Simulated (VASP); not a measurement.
Crystal: HoZnO2.

```
Ho Zn O
1.0
     3.06814    0.00000    0.00000
    -1.53407    2.65709    0.00000
     0.00000    0.00000    7.67738
Ho Zn O
1 1 2
Direct
  0.00000 0.00000 0.50000
  0.00000 0.00000 0.00000
  0.00000 0.00000 0.21247
  0.00000 0.00000 0.78753
```

The cell was generated, and may not be a known phase.

```yaml
Program: VASP 6.6.1
Task: relaxation of cell and atoms
Functional: PBE
Potentials_or_basis: VASP PAW PBE potentials, release 64 (Ho_3, Zn, O), 4f in core
Cutoff: 600 eV
k_mesh: 6 × 6 × 2
Occupations: gaussian, width 0.1 eV
Spin: no spin polarisation
```

At the start: pressure 15.4 GPa; volume 15.65 Å³/atom.

Where does the relaxation end?

Over 14 steps the energy falls by 610.2 meV/atom and the volume is 24.07 Å³/atom (+53.8 %); space group P6/mmm (No. 191, to 0.1 Å) before and after.

Step by step:
```csv
step,energy change (eV),largest force (eV/Å),pressure (GPa),volume (Å³)
1,0.0000,5.6589,15.38,62.59
2,-1.0003,3.3090,-1.07,77.14
3,-1.2776,0.9135,0.30,71.55
4,0.2651,11.6881,36.43,78.26
5,-1.7619,2.5773,7.53,74.20
6,-2.2670,1.0151,3.69,83.86
7,-2.2707,1.5091,3.50,85.15
8,-2.3986,0.4156,-2.02,95.09
9,-2.3992,0.4742,-1.71,94.42
10,-2.3427,1.2891,2.81,98.77
11,-2.4406,0.0971,-0.03,96.23
12,-2.4406,0.1118,0.00,96.26
13,-2.4408,0.0478,0.15,96.30
14,-2.4409,0.0089,0.09,96.29
```

Final structure:
```
Ho Zn O
1.0
     3.82948    0.00000    0.00000
    -1.91474    3.31643    0.00000
     0.00000    0.00000    7.58149
Ho Zn O
1 1 2
Direct
  0.00000 0.00000 0.50000
  0.00000 0.00000 0.00000
  0.00000 0.00000 0.23106
  0.00000 0.00000 0.76894
```

Caveat: the k points lie up to 0.41 Å⁻¹ apart in the final cell, too coarse for converged energies and pressures of a metal; the volume moved by over 15 % at a fixed basis, so the end points are rough; an odd number of electrons without spin polarisation forces a metal; a magnetic or distorted state may lie lower; the run has no spin polarisation.

Cost: the PBE cell relaxation behind this (4 atoms in its input) needed 4.1 min on one MPI rank of AMD EPYC 9R45 (Zen 5). Command: `mpirun -np 1 vasp_std > vasp.out`. The host was shared with other jobs, which can slow a run.
